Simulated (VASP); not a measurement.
LiTaO3: single point with PBEsol

The system is LiTaO3.

```
Li Ta O
1.0
     2.56985    1.48370    4.59042
    -2.56985    1.48370    4.59042
     0.00000   -2.96740    4.59042
Li Ta O
2 2 6
Direct
  0.71217 0.71217 0.71217
  0.21217 0.21217 0.21217
  0.99531 0.99531 0.99531
  0.49531 0.49531 0.49531
  0.62997 0.87742 0.26954
  0.87742 0.26954 0.62997
  0.26954 0.62997 0.87742
  0.12997 0.76954 0.37742
  0.37742 0.12997 0.76954
  0.76954 0.37742 0.12997
```

| Item | Value |
| --- | --- |
| Program | VASP 6.6.1 |
| Task | single point |
| Functional | PBEsol |
| Potentials or basis | VASP PAW PBE potentials, release 64 (Li_sv, Ta_pv, O) |
| Cutoff | 750 eV |
| k mesh | 6 × 6 × 6 |
| Occupations | gaussian, width 0.02 eV |
| Spin | no spin polarisation |

| Quantity | Value |
| --- | --- |
| Pressure | 0.7 GPa |
| Largest force | 0.101 eV/Å |
| Band gap on the k mesh | 3.76 eV (least direct gap 3.78 eV) |

Forces on the atoms (eV/Å):
```
Li   0.000  0.000  0.000
Li   0.000  0.000  0.000
Ta   0.000  0.000  0.101
Ta   0.000  0.000  0.101
O   -0.043 -0.054 -0.034
O   -0.026  0.064 -0.034
O    0.068 -0.010 -0.034
O   -0.068 -0.010 -0.034
O    0.043 -0.054 -0.034
O    0.026  0.064 -0.034
```

Stress tensor (GPa, compression positive):
```
0.70 0.00 0.00
0.00 0.70 0.00
0.00 0.00 0.59
```

Levels at points of the mesh, in eV from the valence-band top:
```
           k point  band 28  band 29  band 30  band 31  band 32  band 33  band 34  band 35  band 36  band 37
(0.00, 0.00, 0.00)    -0.48    -0.48    -0.35    -0.02    -0.02     3.76     3.76     4.10     5.85     5.85
(0.50, 0.00, 0.00)    -0.40    -0.34    -0.34    -0.25    -0.25     4.60     4.60     5.27     5.27     5.49
(0.50, 0.50, 0.00)    -1.03    -0.89    -0.56    -0.43    -0.27     3.82     4.48     5.08     5.20     5.95
(0.50, 0.50, 0.50)    -0.72    -0.30    -0.30    -0.30    -0.30     5.18     5.18     5.48     5.48     5.48
```

Wall time 4.9 min on 1 thread of Oxide Virtual Turin-like Processor, with other jobs on the host, peak memory 0.44 GiB.

Caveat: the PAW data sets were made with another functional, which shifts forces and pressure a little; spin-orbit coupling is left out, which moves the levels of the heavy elements. A k mesh can miss the band edges.
